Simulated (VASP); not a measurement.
# Sb (P6_3/mmc) in VASP: notebook

Sb is run at these levels: PBEsol; tasks: single point, relaxation of cell and atoms.

All numbers are computed with VASP 6.6.1; they aren't measurements. Logs are shortened: lines on timing, memory, paths and dates and some standing lists are left out, and cuts for length are marked.

## Step 1: The cell of the first run

The structure is hexagonal, space group P6_3/mmc (No. 194). The conventional cell has a = 2.678 Å, b = 2.678 Å, c = 4.263 Å, α = 90.00°, β = 90.00°, γ = 120.00°. Sb (site symmetry -6m2) has 12 Sb at 2.63 to 2.68 Å within 3.5 Å.

This isn't the form of Sb at room conditions, which is rhombohedral.

## Step 2: Single point, PBEsol

INCAR

```
  ALGO = Normal
  EDIFF = 1E-6
  ENCUT = 500
  GGA = PS
  GGA_COMPAT = False
  ISIF = 2
  ISMEAR = -1
  LASPH = True
  LCHARG = True
  LELF = True
  LREAL = False
  LVHAR = True
  LWAVE = False
  NBANDS = 12
  NELM = 120
  PREC = Accurate
  SIGMA = 0.05
```

KPOINTS

```
k-points
0
Gamma
  16 16 9
```

POSCAR

```
Sb
1.0
    2.6782236324      0.0000000000      0.0000000000
   -1.3391118162      2.3194097027      0.0000000000
    0.0000000000      0.0000000000      4.2627953889
Sb
2
Direct
    0.3333333333      0.6666666667      0.2500000000
    0.6666666667      0.3333333333      0.7500000000
```

Potentials or basis: VASP PAW PBE potentials, release 64 (Sb).

Started as:

```
$ cat potpaw_PBE.64/Sb/POTCAR > POTCAR
$ mpirun -np 1 vasp_std > vasp.out
```

OUTCAR:

```text
EDIFF = 1E-6
   ENCUT = 500
   GGA = PS
   ISIF = 2
   ISMEAR = -1
   LASPH = True
   LREAL = False
   NELM = 120
   PREC = Accurate

 ion  position               nearest neighbor table
   1  0.333  0.667  0.250-   2 2.63   2 2.63   2 2.63   2 2.63   2 2.63   2 2.63   2 3.76   2 3.76
                             2 3.76   2 3.76   2 3.76   2 3.76
   2  0.667  0.333  0.750-   1 2.63   1 2.63   1 2.63   1 2.63   1 2.63   1 2.63   1 3.76   1 3.76
                             1 3.76   1 3.76   1 3.76   1 3.76

  LATTYP: Found a hexagonal cell.
 ALAT       =     2.6782236324
 C/A-ratio  =     1.5916502779

  Lattice vectors:

 A1 = (   2.6782236324,   0.0000000000,   0.0000000000)
 A2 = (  -1.3391118162,   2.3194097027,   0.0000000000)
 A3 = (   0.0000000000,   0.0000000000,   4.2627953889)

Analysis of symmetry for initial positions (statically):
=====================================================================
 Subroutine PRICEL returns:
 Original cell was already a primitive cell.

 Routine SETGRP: Setting up the symmetry group for a
 hexagonal supercell.

 Subroutine GETGRP returns: Found 24 space group operations
 (whereof 12 operations were pure point group operations)
 out of a pool of 24 trial point group operations.

The static configuration has the point symmetry D_3d.
 The point group associated with its full space group is D_6h.

Analysis of symmetry for dynamics (positions and initial velocities):
=====================================================================
 Subroutine PRICEL returns:
 Original cell was already a primitive cell.

 Routine SETGRP: Setting up the symmetry group for a
 hexagonal supercell.

 Subroutine GETGRP returns: Found 24 space group operations
 (whereof 12 operations were pure point group operations)
 out of a pool of 24 trial point group operations.

The dynamic configuration has the point symmetry D_3d.
 The point group associated with its full space group is D_6h.

 Subroutine INISYM returns: Found 24 space group operations
 (whereof 12 operations are pure point group operations),
 and found     1 'primitive' translations

----------------------------------------------------------------------------------------

                                     Primitive cell

  volume of cell :      26.4800

  direct lattice vectors                    reciprocal lattice vectors
[... 94 lines left out ...]
   ISYM   =      2    0-nonsym 1-usesym 2-fastsym
   POTIM  = 0.5000    time-step for ionic-motion
   TEBEG  =    0.0;   TEEND  =   0.0 temperature during run
   PSTRESS=    0.0 pullay stress
   NELECT =      10.0000    total number of electrons
   NUPDOWN=      -1.0000    fix difference up-down
   EMIN   =  10.00;   EMAX   =-10.00  energy-range for DOS
   EFERMI =   0.00;   METHOD = LEGACY
   ISMEAR =    -1;   SIGMA  =   0.05  broadening in eV -4-tet -1-fermi 0-gaus
   EFERMI_NEDOS =   21; number of points for ismear=-14 and -15
   IALGO  =     38    algorithm
   IMIX   =      4    mixing-type and parameters
     AMIX     =   0.40;   BMIX     =  1.00
     AMIX_MAG =   1.60;   BMIX_MAG =  1.00
  volume/ion in A,a.u.               =      13.24        89.35
  Fermi-wavevector in a.u.,A,eV,Ry     =   1.183319  2.236149 19.051480  1.400244
  Thomas-Fermi vector in A             =   2.319556
   LORBIT       =      0    0 simple, 1 ext, 2 COOP (PROOUT), +10 PAW based schemes
   GGA     = PS    functional components
   LHFCALC =     F    Hartree Fock is set to
   AEXX    =    0.0000 exact exchange contribution
   IVDW    =     0    specifies the selected vdW correction
   LEPSILON=     F    determine dielectric tensor
   LRPA    =     F    only Hartree local field effects (RPA)
 non-spin polarized calculation
  energy-cutoff  :      500.00
  volume of cell :       26.48
 maximum number of plane-waves:       699
 NGX is ok and might be reduce to    20

 number of electron      10.0000001 magnetization

 Free energy of the ion-electron system (eV)
  ---------------------------------------------------
  ext. energy  EPLUGINS =         0.00000000
  ---------------------------------------------------
  free energy    TOTEN  =         0.93697789 eV

  energy without entropy =        0.94276715  energy(sigma->0) =        0.93987252

 E-fermi :  21.4675     XC(G=0): -13.6854

 val. band max:       21.4145554189   @ k =   0.4375  -0.0000   0.1111
 cond. band min:      21.4856302161   @ k =   0.3125   0.1250   0.4444
 fundamental gap:      0.0710747972
 Fermi energy:        21.4675348826

 k-point     1 :       0.0000    0.0000    0.0000
  band No.  band energies     occupation
      1       0.2172      2.00000
      2       9.4573      2.00000
      3      10.0550      2.00000
      4      28.4793      0.00000
      5      28.4793      0.00000
      6      29.5111      0.00000
      7      30.9267      0.00000
      8      30.9267      0.00000
      9      31.0205      0.00000
     10      32.1950      0.00000
     11      35.2793      0.00000
     12      35.7458      0.00000
[... 331 lines left out ...]
 k-point    24 :       0.2500    0.1875    0.0000
  band No.  band energies     occupation
      1       4.8165      2.00000
      2      14.0258      2.00000
      3      14.3832      2.00000
      4      14.7034      2.00000
      5      16.7716      2.00000
      6      23.4942      0.00000
      7      23.7527      0.00000
      8      25.2265      0.00000
      9      26.0320      0.00000
     10      32.5252      0.00000
     11      35.2512      0.00000
     12      36.7034      0.00000

 [... further k-points ...]

------------------------ aborting loop because EDIFF is reached ----------------------------------------

  FORCE on cell =-STRESS in cart. coord.  units (eV):
  Direction    XX          YY          ZZ          XY          YZ          ZX
  --------------------------------------------------------------------------------------
  -------------------------------------------------------------------------------------
  Total       37.7613789     37.7613789     37.7718462      0.0000000     -0.0000000      0.0000000
  in kB     2284.7549782   2284.7549782   2285.3883011      0.0000000     -0.0000000      0.0000000
  external PRESSURE =    2284.9660858 kB  Pullay stress =       0.0000000 kB

 VOLUME and BASIS-vectors are now :
 -----------------------------------------------------------------------------
  energy-cutoff  :      500.00
  volume of cell :       26.48
      direct lattice vectors                 reciprocal lattice vectors
     2.678223632  0.000000000  0.000000000     0.373381815  0.215572091  0.000000000
    -1.339111816  2.319409703  0.000000000     0.000000000  0.431144182  0.000000000
     0.000000000  0.000000000  4.262795389     0.000000000  0.000000000  0.234587849

 POSITION                                       TOTAL-FORCE (eV/Angst)
 -----------------------------------------------------------------------------------
     -0.00000      1.54627      1.06570        -0.000000      0.000000      0.000000
      1.33911      0.77314      3.19710         0.000000     -0.000000      0.000000
 -----------------------------------------------------------------------------------
    total drift:                                0.000000     -0.000000      0.000000

  FREE ENERGIE OF THE ION-ELECTRON SYSTEM (eV)
  ---------------------------------------------------
  free  energy   TOTEN  =         0.9369778925 eV

  energy  without entropy=        0.9427671524  energy(sigma->0) =        0.93987252
```

It took 24 s on 1 thread of Intel Xeon 8481C, shared host; peak memory 0.16 GiB.

Results:

- Free energy: 0.9370 eV
- Pressure: 228.5 GPa
- Band gap on the k mesh: zero (bands 5 and 6 overlap by 14.55 eV)

Caveat: the cell stands under pressure; the PAW data sets were made with another functional, which shifts forces and pressure a little; spin-orbit coupling is left out, which moves the levels of the heavy elements.

## Step 3: Relaxation of cell and atoms, PBEsol, target pressure 220 GPa, at which the enthalpy is minimised

This run uses another cell than the first one, of 13.29 Å³/atom.

INCAR

```
ALGO = Normal
EDIFF = 1E-7
EDIFFG = -0.005
ENCUT = 500
GGA = PS
GGA_COMPAT = False
IBRION = 2
ISIF = 3
ISMEAR = -1
LASPH = True
LCHARG = False
LREAL = False
LWAVE = False
NELM = 120
NELMIN = 4
NSW = 60
PREC = Accurate
PSTRESS = 2200.0
SIGMA = 0.05
```

KPOINTS is that of step 2.

POSCAR

```
Sb
1.0
    2.6657486346      0.0000000000      0.0000000000
   -1.3328743173      2.3086060376      0.0000000000
    0.0000000000      0.0000000000      4.3185127880
Sb
2
Direct
    0.3333333333      0.6666666667      0.2500000000
    0.6666666667      0.3333333333      0.7500000000
```

Potentials or basis: VASP PAW PBE potentials, release 64 (Sb).

Started as:

```
$ cat potpaw_PBE.64/Sb/POTCAR > POTCAR
$ mpirun -np 1 vasp_std > vasp.out
```

Wall time 2.6 min (1 thread of Intel Xeon 8481C, shared host); peak memory 0.17 GiB.

Results (log left out):

```
Free energy                                                : 0.5719 eV
Relaxed volume                                             : 13.37 Å³/atom
Relaxed cell                                               : a = 2.687 Å, b = 2.687 Å, c = 4.277 Å, α = 90.00°, β = 90.00°, γ = 120.00°
Space group after relaxing (to 0.1 Å)                      : P6_3/mmc (No. 194)
Energy change on relaxing (the run minimises the enthalpy) : -121.5 meV/atom
Ionic steps                                                : 9
Pressure after relaxing                                    : 220.0 GPa
Band gap on the k mesh                                     : zero (bands 5 and 6 overlap by 14.54 eV)
```

The path:
```
step  energy change (eV)  largest force (eV/Å)  pressure (GPa)  volume (Å³)
   1              0.0000                0.0000          225.41        26.58
   2             -2.1251                0.0000          176.13        28.31
   3             -0.4232                0.0000          215.78        26.88
   4              0.4874                0.0000          236.52        26.25
   5             -0.2655                0.0000          219.47        26.76
   6             -0.2577                0.0000          219.66        26.75
   7             -0.2611                0.0000          219.58        26.75
   8             -0.1620                0.0000          221.88        26.68
   9             -0.2429                0.0000          220.00        26.74
```

Final structure:
```xyz
2
Lattice="2.6869 0.0000 0.0000 -1.3435 2.3269 0.0000 0.0000 0.0000 4.2770" Properties=species:S:1:pos:R:3 pbc="T T T"
Sb    0.0000    1.5513    1.0693
Sb    1.3435    0.7756    3.2078
```

Levels at points of the mesh, in eV from the Fermi level:
```csv
k point,band 1,band 2,band 3,band 4,band 5,band 6,band 7,band 8,band 9
"(0.00, 0.00, 0.00)",-21.09,-11.90,-11.37,6.96,6.96,8.09,9.41,9.41,9.56
"(0.50, 0.00, 0.00)",-13.42,-12.87,-5.03,-4.87,-3.61,-1.76,-0.34,5.11,7.66
```

Caveat: the cell is relaxed towards a set pressure, so the run minimises the enthalpy, not the energy; the PAW data sets were made with another functional, which shifts forces and pressure a little; spin-orbit coupling is left out, which moves the levels of the heavy elements.

## Step 4: Single point, PBEsol

INCAR

```
SYSTEM = Sb
PREC = Accurate
ENCUT = 500
EDIFF = 1E-6
ISMEAR = -1
SIGMA = 0.05
LREAL = .FALSE.
LASPH = .TRUE.
NELM = 120
ALGO = Normal
ISIF = 2
LWAVE = .FALSE.
LCHARG = .TRUE.
GGA = PS
LELF = .TRUE.
LVHAR = .TRUE.
NBANDS = 12
GGA_COMPAT = .FALSE.
```

KPOINTS

```
regular mesh
0
G
  16 16 9
  0 0 0
```

POSCAR

```
Sb
1.0
    2.6782513395      0.0000000000      0.0000000000
   -1.3391256697      2.3194336977      0.0000000000
    0.0000000000      0.0000000000      4.2633684596
Sb
2
Direct
    0.3333333333      0.6666666667      0.2500000000
    0.6666666667      0.3333333333      0.7500000000
```

Started as:

```
$ cat potpaw_PBE.64/Sb/POTCAR > POTCAR
$ mpirun -np 1 vasp_std > vasp.out
```

It took 40 s on 1 thread of Intel Xeon (Emerald Rapids), shared host; peak memory 0.16 GiB.

Results (log left out):

| Item | Value |
| --- | --- |
| Free energy | 0.9311 eV |
| Pressure | 228.4 GPa |
| Band gap on the k mesh | zero (bands 5 and 6 overlap by 14.55 eV) |

Levels at points of the mesh, in eV from the Fermi level:
```csv
k point,band 3,band 4,band 5,band 6,band 7,band 8
"(0.00, 0.00, 0.00)",-11.41,7.01,7.01,8.04,9.46,9.46
"(0.50, 0.00, 0.00)",-5.08,-4.90,-3.59,-1.78,-0.36,5.15
```

Caveat: the cell stands under pressure; the PAW data sets were made with another functional, which shifts forces and pressure a little; spin-orbit coupling is left out, which moves the levels of the heavy elements.

The gap in the log of VASP goes by the Fermi energy; the results here count the filled bands.